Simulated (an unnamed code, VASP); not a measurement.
## Cu2O in VASP and in the unnamed code

The input INCAR:

```
SYSTEM = Cu2O
PREC     = Accurate       ! precision mode
ENCUT    = 600            ! plane-wave cutoff, eV
EDIFF    = 1E-6           ! SCF threshold, eV
ISMEAR   = 0              ! smearing method
SIGMA    = 0.02           ! smearing width, eV
LREAL    = .FALSE.        ! projectors in reciprocal space
LASPH    = .TRUE.         ! aspherical terms in the spheres
NELM     = 120            ! most SCF steps
ALGO     = Normal         ! electronic algorithm
ISIF     = 2              ! what is computed and relaxed
LWAVE    = .FALSE.        ! write WAVECAR
LCHARG   = .FALSE.        ! write CHGCAR
GGA      = PE             ! functional
NBANDS   = 37             ! bands
GGA_COMPAT= .FALSE.
```

The input KPOINTS:

```
regular mesh
0
G
  8 8 8
  0 0 0
```

The input POSCAR:

```
Cu2O
1.0
    4.3825416913      0.0000000000      0.0000000000
    0.0000000000      4.3825416913      0.0000000000
    0.0000000000      0.0000000000      4.3825416913
Cu O
4 2
Direct
    0.2500000000      0.2500000000      0.2500000000
    0.2500000000      0.7500000000      0.7500000000
    0.7500000000      0.7500000000      0.2500000000
    0.7500000000      0.2500000000      0.7500000000
    0.0000000000      0.0000000000      0.0000000000
    0.5000000000      0.5000000000      0.5000000000
```

Input for the unnamed code:

```yaml
crystal:
  lattice:
    - [4.3825416913, 0.0, 0.0]
    - [0.0, 4.3825416913, 0.0]
    - [0.0, 0.0, 4.3825416913]
  atoms:
    - { symbol: Cu, position: [0.25, 0.25, 0.25] }
    - { symbol: Cu, position: [0.25, 0.75, 0.75] }
    - { symbol: Cu, position: [0.75, 0.75, 0.25] }
    - { symbol: Cu, position: [0.75, 0.25, 0.75] }
    - { symbol: O, position: [0.0, 0.0, 0.0] }
    - { symbol: O, position: [0.5, 0.5, 0.5] }
basis:
  ecutwfc: 420
kpoints:
  mp_grid: { grid: [8, 8, 8] }
hamiltonian:
  xc: pbe
scf:
  occupations: { method: gaussian, width: 0.02 }
output:
  forces: true
  stress: true
  eigenvalues: true
```

Alike in both runs: task single point; functional PBE; k mesh 8 × 8 × 8; occupations gaussian, width 0.02 eV; no spin polarisation.

|  | VASP | unnamed code |
| --- | --- | --- |
| version | VASP 6.6.1 | unnamed code |
| potentials or method | VASP PAW PBE potentials, release 64 (Cu, O) | scalar-relativistic, plane waves, PAW |
| plane-wave cutoff (eV) | 600 | 420 |
| valence electrons in the cell | 56 | 88 |

|  | VASP | unnamed code | unnamed code less VASP |
| --- | --- | --- | --- |
| gap on the k mesh at the Fermi level (eV) | 0.36 | 0.36 | -0.004 |
| least direct gap on the mesh (eV) | 0.36 | 0.36 | -0.004 |
| pressure (GPa) | -5.2 | -5.7 | -0.50 |

VASP's potentials hold 56 valence electrons a cell and the unnamed code's 88, so a difference there can come from the potentials and not from the codes.

Run times:

- unnamed code: 9.3 s of wall time on 1 thread of an Arm Neoverse V1, started by `dft run input.yaml --threads 1 --pin off --max-ram 2560MiB --backend cpu --events-out ev --progress --plain --runs-dir out`.

Each time is that of a single run on a shared host, so it is rough. A run may also have computed things that aren't shown. The unnamed code was a development build.
